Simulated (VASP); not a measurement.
# Cu (I4/mmm) in VASP: single point with LDA

Aim: the single point of Cu with LDA.

Program: VASP 6.6.1. These are calculated values, not measurements. Logs are shortened: lines on timing, memory, paths and dates and some standing lists are left out, and cuts for length are marked.

## (1) The cell of the first run

The structure is tetragonal, space group I4/mmm (No. 139). Conventional cell: a = 2.493 Å, b = 2.493 Å, c = 3.503 Å, α = 90.00°, β = 90.00°, γ = 90.00°. Within 3.3 Å of Cu (site symmetry 4/mmm) lie 12 Cu at 2.49 Å.

## (2) Single point, LDA

The input, INCAR:

```
PREC = Accurate
ENCUT = 600
EDIFF = 1E-6
ISMEAR = 1
SIGMA = 0.1
LREAL = F
LASPH = T
NELM = 120
ALGO = Normal
ISIF = 2
LWAVE = F
LCHARG = F
NBANDS = 18
GGA_COMPAT = F
```

The input, KPOINTS:

```
regular mesh
0
Gamma
  12 12 10
```

The input, POSCAR:

```
Cu
1.0
    2.4931468940      0.0000000000      0.0000000000
    0.0000000000      2.4931468940      0.0000000000
    0.0000000000      0.0000000000      3.5028318642
Cu
2
Direct
    0.0000000000      0.0000000000      0.0000000000
    0.5000000000      0.5000000000      0.5000000000
```

Potentials or basis: VASP PAW LDA potentials, release 64 (Cu).

Run with:

```
cat potpaw_LDA.64/Cu/POTCAR > POTCAR
mpirun -np 1 vasp_std > vasp.out
```

OUTCAR:

```text
PREC = Accurate
   ENCUT = 600
   EDIFF = 1E-6
   ISMEAR = 1
   LREAL = F
   LASPH = T
   NELM = 120
   ISIF = 2

 ion  position               nearest neighbor table
   1  0.000  0.000  0.000-   2 2.49   2 2.49   2 2.49   2 2.49   2 2.49   2 2.49   2 2.49   2 2.49

   2  0.500  0.500  0.500-   1 2.49   1 2.49   1 2.49   1 2.49   1 2.49   1 2.49   1 2.49   1 2.49

  LATTYP: Found a simple tetragonal cell.
 ALAT       =     2.4931468940
 C/A-ratio  =     1.4049841478

  Lattice vectors:

 A1 = (   2.4931468940,   0.0000000000,   0.0000000000)
 A2 = (   0.0000000000,   2.4931468940,   0.0000000000)
 A3 = (   0.0000000000,   0.0000000000,   3.5028318642)

Analysis of symmetry for initial positions (statically):
=====================================================================
 Subroutine PRICEL returns following result:

  LATTYP: Found a body centered tetragonal cell.
 ALAT       =     2.4931468940
 C/A-ratio  =     1.4049841478

  Lattice vectors:

 A1 = (  -1.2465734470,  -1.2465734470,  -1.7514159321)
 A2 = (   1.2465734470,   1.2465734470,  -1.7514159321)
 A3 = (   1.2465734470,  -1.2465734470,   1.7514159321)

   2 primitive cells build up your supercell.

 Routine SETGRP: Setting up the symmetry group for a
 simple tetragonal supercell.

 Subroutine GETGRP returns: Found 16 space group operations
 (whereof 16 operations were pure point group operations)
 out of a pool of 16 trial point group operations.

The static configuration has the point symmetry D_4h.

Analysis of symmetry for dynamics (positions and initial velocities):
=====================================================================
 Subroutine PRICEL returns following result:

  LATTYP: Found a body centered tetragonal cell.
 ALAT       =     2.4931468940
 C/A-ratio  =     1.4049841478

  Lattice vectors:

 A1 = (  -1.2465734470,  -1.2465734470,  -1.7514159321)
 A2 = (   1.2465734470,   1.2465734470,  -1.7514159321)
 A3 = (   1.2465734470,  -1.2465734470,   1.7514159321)

   2 primitive cells build up your supercell.

 Routine SETGRP: Setting up the symmetry group for a
 simple tetragonal supercell.

 Subroutine GETGRP returns: Found 16 space group operations
 (whereof 16 operations were pure point group operations)
[... 92 lines left out ...]
   ISTART =      0    job   : 0-new  1-cont  2-samecut
   ICHARG =      2    charge: 1-file 2-atom 10-const
   ISPIN  =      1    spin polarized calculation?
   LNONCOLLINEAR =      F non collinear calculations
   LSORBIT =      F    spin-orbit coupling
   LASPH  =      T    aspherical Exc in radial PAW
   ENCUT  =  600.0 eV  44.10 Ry    6.64 a.u.   4.98  4.98  7.00*2*pi/ulx,y,z
   NELM   =    120;   NELMIN=  2; NELMDL= -5     # of ELM steps
   EDIFF  = 0.1E-05   stopping-criterion for ELM
   LREAL  =      F    real-space projection
   EDIFFG = 0.1E-04   stopping-criterion for IOM
   NSW    =      0    number of steps for IOM
   IBRION =     -1    ionic relax: 0-MD 1-quasi-New 2-CG
   NFREE  =      0    steps in history (QN), initial steepest desc. (CG)
   ISIF   =      2    stress and relaxation
   ISYM   =      2    0-nonsym 1-usesym 2-fastsym
   POTIM  = 0.5000    time-step for ionic-motion
   TEBEG  =    0.0;   TEEND  =   0.0 temperature during run
   PSTRESS=    0.0 pullay stress
   NELECT =      22.0000    total number of electrons
   NUPDOWN=      -1.0000    fix difference up-down
   EMIN   =  10.00;   EMAX   =-10.00  energy-range for DOS
   EFERMI =   0.00;   METHOD = LEGACY
   ISMEAR =     1;   SIGMA  =   0.10  broadening in eV -4-tet -1-fermi 0-gaus
   EFERMI_NEDOS =   21; number of points for ismear=-14 and -15
   IALGO  =     38    algorithm
   IMIX   =      4    mixing-type and parameters
     AMIX     =   0.40;   BMIX     =  1.00
     AMIX_MAG =   1.60;   BMIX_MAG =  1.00
  volume/ion in A,a.u.               =      10.89        73.47
  Fermi-wavevector in a.u.,A,eV,Ry     =   1.642772  3.104390 36.718056  2.698701
  Thomas-Fermi vector in A             =   2.733019
   LORBIT       =      0    0 simple, 1 ext, 2 COOP (PROOUT), +10 PAW based schemes
   GGA     = CA    functional components
   LHFCALC =     F    Hartree Fock is set to
   AEXX    =    0.0000 exact exchange contribution
   IVDW    =     0    specifies the selected vdW correction
   LEPSILON=     F    determine dielectric tensor
   LRPA    =     F    only Hartree local field effects (RPA)
 non-spin polarized calculation
 Methfessel and Paxton  Order N= 1 SIGMA  =   0.10
  energy-cutoff  :      600.00
  volume of cell :       21.77
 maximum number of plane-waves:       760
 NGX is ok and might be reduce to    20

 number of electron      22.0000041 magnetization

 Free energy of the ion-electron system (eV)
  ---------------------------------------------------
  ext. energy  EPLUGINS =         0.00000000
  ---------------------------------------------------
  free energy    TOTEN  =        -9.41363674 eV

  energy without entropy =       -9.41268676  energy(sigma->0) =       -9.41332008

 E-fermi :   8.3455     XC(G=0): -13.5857

 val. band max:        8.3450004507   @ k =   0.2500   0.1667   0.4000
 cond. band min:       8.3620545704   @ k =   0.4167   0.3333   0.2000
 fundamental gap:      0.0170541197
 Fermi energy:         8.3454712329

 k-point     1 :       0.0000    0.0000    0.0000
  band No.  band energies     occupation
      1      -1.5810      2.00000
      2       2.9990      2.00000
      3       3.4840      2.00000
      4       5.0567      2.00000
      5       5.0567      2.00000
      6       5.0916      2.00000
[... 481 lines left out ...]
      5       5.6737      2.00000
      6       6.1390      2.00000
[... 10 lines left out ...]
     17      22.6241      0.00000
     18      22.8761      0.00000

 [... further k-points ...]

------------------------ aborting loop because EDIFF is reached ----------------------------------------

  FORCE on cell =-STRESS in cart. coord.  units (eV):
  Direction    XX          YY          ZZ          XY          YZ          ZX
  --------------------------------------------------------------------------------------
  -------------------------------------------------------------------------------------
  Total        0.0858934      0.0858934      0.1821390      0.0000000      0.0000000      0.0000000
  in kB        6.3205546      6.3205546     13.4028950      0.0000000      0.0000000      0.0000000
  external PRESSURE =       8.6813348 kB  Pullay stress =       0.0000000 kB

 VOLUME and BASIS-vectors are now :
 -----------------------------------------------------------------------------
  energy-cutoff  :      600.00
  volume of cell :       21.77
      direct lattice vectors                 reciprocal lattice vectors
     2.493146894  0.000000000  0.000000000     0.401099511  0.000000000  0.000000000
     0.000000000  2.493146894  0.000000000     0.000000000  0.401099511  0.000000000
     0.000000000  0.000000000  3.502831864     0.000000000  0.000000000  0.285483300

 POSITION                                       TOTAL-FORCE (eV/Angst)
 -----------------------------------------------------------------------------------
      0.00000      0.00000      0.00000         0.000000      0.000000      0.000000
      1.24657      1.24657      1.75142        -0.000000     -0.000000     -0.000000
 -----------------------------------------------------------------------------------
    total drift:                               -0.000000      0.000000      0.000000

  FREE ENERGIE OF THE ION-ELECTRON SYSTEM (eV)
  ---------------------------------------------------
  free  energy   TOTEN  =        -9.4136367438 eV

  energy  without entropy=       -9.4126867557  energy(sigma->0) =       -9.41332008
```

Wall time 51 s (1 thread of Oxide Virtual Turin-like, shared host); peak memory 0.14 GiB.

What came out:

```
Free energy            : -9.4136 eV
Pressure               : 0.9 GPa
Band gap on the k mesh : zero (bands 11 and 12 overlap by 8.59 eV)
```

Stress tensor (GPa, compression positive):
```
0.63 0.00 0.00
0.00 0.63 0.00
0.00 0.00 1.34
```
